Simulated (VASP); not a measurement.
# Co (P6_3/mmc) in VASP: further runs, part 2 of 2

VASP 6.6.1. The steps go on from the part before.

## Step 5: Single point, RPBE (11.47 Å³/atom)

This run uses another cell than the first one, of 11.47 Å³/atom.

INCAR

```
PREC = Accurate ; ENCUT = 520
EDIFF = 1E-7 ; ISMEAR = -1
SIGMA = 0.1 ; LREAL = False
LASPH = True ; NELM = 80
ALGO = Normal ; ISIF = 2
LWAVE = False ; LCHARG = False
GGA = RP ; NBANDS = 16
```

KPOINTS

```
regular mesh
0
Gamma
  24 24 13
```

POSCAR

```
Co
1.0
    2.5424980374      0.0000000000      0.0000000000
   -1.2712490187      2.2018678895      0.0000000000
    0.0000000000      0.0000000000      4.0964494102
Co
2
Direct
    0.3333333333      0.6666666667      0.2500000000
    0.6666666667      0.3333333333      0.7500000000
```

Potentials or basis: VASP PAW PBE potentials, release 64 (Co).

Launch:

```sh
> cat potpaw_PBE.64/Co/POTCAR > POTCAR
> mpirun -np 1 vasp_std > vasp.out
```

OUTCAR:

```text
PREC = Accurate
   ENCUT = 520
   EDIFF = 1E-7
   ISMEAR = -1
   LREAL = False
   LASPH = True
   NELM = 80
   ISIF = 2
   GGA = RP

 ion  position               nearest neighbor table
   1  0.333  0.667  0.250-   2 2.52   2 2.52   2 2.52   2 2.52   2 2.52   2 2.52
   2  0.667  0.333  0.750-   1 2.52   1 2.52   1 2.52   1 2.52   1 2.52   1 2.52

  LATTYP: Found a hexagonal cell.
 ALAT       =     2.5424980374
 C/A-ratio  =     1.6111907856

  Lattice vectors:

 A1 = (   2.5424980374,   0.0000000000,   0.0000000000)
 A2 = (  -1.2712490187,   2.2018678895,   0.0000000000)
 A3 = (   0.0000000000,   0.0000000000,   4.0964494102)

Analysis of symmetry for initial positions (statically):
=====================================================================
 Subroutine PRICEL returns:
 Original cell was already a primitive cell.

 Routine SETGRP: Setting up the symmetry group for a
 hexagonal supercell.

 Subroutine GETGRP returns: Found 24 space group operations
 (whereof 12 operations were pure point group operations)
 out of a pool of 24 trial point group operations.

The static configuration has the point symmetry D_3d.
[... 162 lines left out ...]

 E-fermi :   9.4749     XC(G=0): -12.9837

 val. band max:        9.4746013992   @ k =   0.3333   0.2083   0.1538
 cond. band min:       9.4765060980   @ k =   0.3750   0.1250   0.0769
 fundamental gap:      0.0019046988
 Fermi energy:         9.4749051492

 k-point     1 :       0.0000    0.0000    0.0000
  band No.  band energies     occupation
      1       1.0335      2.00000
      2       5.2110      2.00000
      3       7.8574      2.00000
      4       7.8788      2.00000
      5       7.8788      2.00000
      6       8.1884      1.99999
[... 433 lines left out ...]
      3       5.9985      2.00000
      4       7.4859      2.00000
      5       7.7008      2.00000
      6       7.8889      2.00000
[... 8 lines left out ...]
     15      22.1992      0.00000
     16      23.0831      0.00000

 [... further k-points ...]

------------------------ aborting loop because EDIFF is reached ----------------------------------------

  FORCE on cell =-STRESS in cart. coord.  units (eV):
  Direction    XX          YY          ZZ          XY          YZ          ZX
  --------------------------------------------------------------------------------------
  -------------------------------------------------------------------------------------
  Total       -2.0948306     -2.0948306     -2.1626627     -0.0000000      0.0000000      0.0000000
  in kB     -146.3524549   -146.3524549   -151.0914496     -0.0000000      0.0000000      0.0000000
  external PRESSURE =    -147.9321198 kB  Pullay stress =       0.0000000 kB

 VOLUME and BASIS-vectors are now :
 -----------------------------------------------------------------------------
  energy-cutoff  :      520.00
  volume of cell :       22.93
      direct lattice vectors                 reciprocal lattice vectors
     2.542498037  0.000000000  0.000000000     0.393313971  0.227079927  0.000000000
    -1.271249019  2.201867889  0.000000000     0.000000000  0.454159854  0.000000000
     0.000000000  0.000000000  4.096449410     0.000000000  0.000000000  0.244113841

 POSITION                                       TOTAL-FORCE (eV/Angst)
 -----------------------------------------------------------------------------------
     -0.00000      1.46791      1.02411        -0.000000     -0.000000      0.000000
      1.27125      0.73396      3.07234         0.000000      0.000000      0.000000
 -----------------------------------------------------------------------------------
    total drift:                                0.000000      0.000000     -0.000000

  FREE ENERGIE OF THE ION-ELECTRON SYSTEM (eV)
  ---------------------------------------------------
  free  energy   TOTEN  =       -12.5252452086 eV

  energy  without entropy=      -12.3202621797  energy(sigma->0) =      -12.42275369
```

stdout:

```text
POSCAR found type information on POSCAR Co
 POSCAR found :  1 types and       2 ions
 scaLAPACK will be used
 -----------------------------------------------------------------------------
|                                                                             |
|                                                                             |
|     You enforced a specific xc type in the INCAR file but a different       |
|     I HOPE YOU KNOW WHAT YOU ARE DOING!                                     |
|                                                                             |
 -----------------------------------------------------------------------------

 LDA part: xc-table for (Slater+PW92), standard interpolation
 POSCAR, INCAR and KPOINTS ok, starting setup
 FFT: planning ... GRIDC
 FFT: planning ... GRID_SOFT
 FFT: planning ... GRID
 WAVECAR not read
 entering main loop
```

Run time: 54 s. Hardware: 1 thread of Intel Xeon 6975P-C (Granite Rapids), shared host; peak memory 0.24 GiB.

Results:

| Property | Result |
| --- | --- |
| Free energy | -12.5252 eV |
| Pressure | -14.8 GPa |
| Band gap on the k mesh | zero (bands 9 and 10 overlap by 1.30 eV) |

Stress tensor (GPa, compression positive):
```
-14.64   0.00   0.00
  0.00 -14.64   0.00
  0.00   0.00 -15.11
```

Levels at points of the mesh, in eV from the Fermi level:
| k point | band 5 | band 6 | band 7 | band 8 | band 9 | band 10 | band 11 | band 12 | band 13 | band 14 |
| --- | --- | --- | --- | --- | --- | --- | --- | --- | --- | --- |
| (0.00, 0.00, 0.00) | -1.60 | -1.29 | -1.29 | -0.97 | -0.97 | 0.09 | 0.10 | 0.10 | 6.53 | 21.41 |
| (0.50, 0.00, 0.00) | -1.77 | -1.58 | -1.25 | 0.22 | 0.32 | 0.37 | 1.79 | 3.60 | 9.60 | 10.20 |

Caveat: the cell stands under tension; the PAW data sets were made with another functional, which shifts forces and pressure a little; the run has no spin polarisation. Spin polarisation is off, so any magnetic state and its effect on volume and gap are missing.

## Step 6: Single point, RPBE, collinear spin, ferromagnetic start

This run uses another cell than the first one, of 11.18 Å³/atom.

INCAR

```
SYSTEM = Co
  ALGO = Normal
  EDIFF = 1E-6
  ENCUT = 520
  GGA = RP
  ISIF = 2
  ISMEAR = -1
  ISPIN = 2
  LASPH = .True.
  LCHARG = .False.
  LMAXMIX = 4
  LORBIT = 11
  LREAL = .False.
  LWAVE = .False.
  MAGMOM = 1.7 1.7
  NBANDS = 20
  NELM = 150
  PREC = Accurate
  SIGMA = 0.05
```

KPOINTS

```
k-points
0
Gamma
  14 14 8
  0 0 0
```

POSCAR

```
Co
1.0
    2.5192509300      0.0000000000      0.0000000000
   -1.2596254650      2.1817353039      0.0000000000
    0.0000000000      0.0000000000      4.0694449721
Co
2
Direct
    0.3333333333      0.6666666667      0.2500000000
    0.6666666667      0.3333333333      0.7500000000
```

Potentials or basis: VASP PAW PBE potentials, release 64 (Co).

Launch:

```sh
> cat potpaw_PBE.64/Co/POTCAR > POTCAR
> mpirun -np 1 vasp_std > vasp.out
```

OUTCAR:

```text
SYSTEM = Co
   EDIFF = 1E-6
   ENCUT = 520
   GGA = RP
   ISIF = 2
   ISMEAR = -1
   ISPIN = 2
   LASPH = .True.
   LORBIT = 11
   LREAL = .False.
   NELM = 150
   PREC = Accurate

 ion  position               nearest neighbor table
   1  0.333  0.667  0.250-   2 2.50   2 2.50   2 2.50   2 2.50   2 2.50   2 2.50
   2  0.667  0.333  0.750-   1 2.50   1 2.50   1 2.50   1 2.50   1 2.50   1 2.50

  LATTYP: Found a hexagonal cell.
 ALAT       =     2.5192509300
 C/A-ratio  =     1.6153392755

  Lattice vectors:

 A1 = (   2.5192509300,   0.0000000000,   0.0000000000)
 A2 = (  -1.2596254650,   2.1817353039,   0.0000000000)
 A3 = (   0.0000000000,   0.0000000000,   4.0694449721)

Analysis of symmetry for initial positions (statically):
[... 1322 lines left out ...]
  volume of cell :       22.37
      direct lattice vectors                 reciprocal lattice vectors
     2.519250930  0.000000000  0.000000000     0.396943388  0.229175372  0.000000000
    -1.259625465  2.181735304  0.000000000     0.000000000  0.458350744  0.000000000
     0.000000000  0.000000000  4.069444972     0.000000000  0.000000000  0.245733757

 POSITION                                       TOTAL-FORCE (eV/Angst)
 -----------------------------------------------------------------------------------
     -0.00000      1.45449      1.01736         0.000000     -0.000000      0.000000
      1.25963      0.72725      3.05208        -0.000000      0.000000      0.000000
 -----------------------------------------------------------------------------------
    total drift:                                0.000000     -0.000000     -0.000000

  FREE ENERGIE OF THE ION-ELECTRON SYSTEM (eV)
  ---------------------------------------------------
  free  energy   TOTEN  =       -13.0312294868 eV

  energy  without entropy=      -13.0140533231  energy(sigma->0) =      -13.02264140

 total charge

# of ion       s       p       d       tot
------------------------------------------
    1        0.478   0.497   7.241   8.216
    2        0.478   0.497   7.241   8.216
--------------------------------------------------
tot          0.956   0.994  14.482  16.433

 magnetization (x)

# of ion       s       p       d       tot
------------------------------------------
    1       -0.016  -0.059   1.742   1.667
    2       -0.016  -0.059   1.742   1.667
--------------------------------------------------
tot         -0.031  -0.117   3.484   3.335
```

stdout:

```text
POSCAR found type information on POSCAR Co
 POSCAR found :  1 types and       2 ions
 scaLAPACK will be used
 -----------------------------------------------------------------------------
|                                                                             |
|                                                                             |
|     You enforced a specific xc type in the INCAR file but a different       |
|     I HOPE YOU KNOW WHAT YOU ARE DOING!                                     |
|                                                                             |
 -----------------------------------------------------------------------------

 LDA part: xc-table for (Slater+PW92), standard interpolation
 POSCAR, INCAR and KPOINTS ok, starting setup
 FFT: planning ... GRIDC
 FFT: planning ... GRID_SOFT
 FFT: planning ... GRID
 WAVECAR not read
 entering main loop
```

Run time: 38 s. Hardware: 1 thread of Intel Xeon 6975P-C (Granite Rapids), shared host; peak memory 0.19 GiB.

Results:

- Free energy: -13.0312 eV
- Pressure: -0.7 GPa
- Net moment: 3.27 μB per cell
- Site moments: Co +1.67 μB
- Valence electrons inside the program's atomic spheres: Co 8.22

Caveat: the PAW data sets were made with another functional, which shifts forces and pressure a little.

## Step 7: The runs side by side

| spin | cell | k mesh | smearing | gap on the mesh (eV) | pressure (GPa) |
| --- | --- | --- | --- | --- | --- |
| off | a = 2.445, b = 2.445, c = 3.939 Å, angles 90.0, 90.0, 120.0°, 2 atoms | 24 × 24 × 13 | fermi-dirac 0.1 eV | none | 9.6 |
| off | a = 2.478, b = 2.478, c = 3.993 Å, angles 90.0, 90.0, 120.0°, 2 atoms | 24 × 24 × 13 | fermi-dirac 0.1 eV | none | -0.5 |
| off | a = 2.511, b = 2.511, c = 4.045 Å, angles 90.0, 90.0, 120.0°, 2 atoms | 24 × 24 × 13 | fermi-dirac 0.1 eV | none | -8.4 |
| off | a = 2.542, b = 2.542, c = 4.096 Å, angles 90.0, 90.0, 120.0°, 2 atoms | 24 × 24 × 13 | fermi-dirac 0.1 eV | none | -14.8 |
| collinear, ferromagnetic start | a = 2.519, b = 2.519, c = 4.069 Å, angles 90.0, 90.0, 120.0°, 2 atoms | 14 × 14 × 8 | fermi-dirac 0.05 eV | none | -0.7 |

Alike in all rows: task single point; level RPBE; potentials or basis VASP PAW PBE potentials, release 64 (Co); cutoff (eV) 520.

Caveats: the PAW data sets were made with another functional, which shifts forces and pressure a little; the cell stands under tension (at least some runs); the cell stands under pressure (at least some runs).

Total energies depend on the potentials used, so only differences within one code and one set of settings carry meaning.
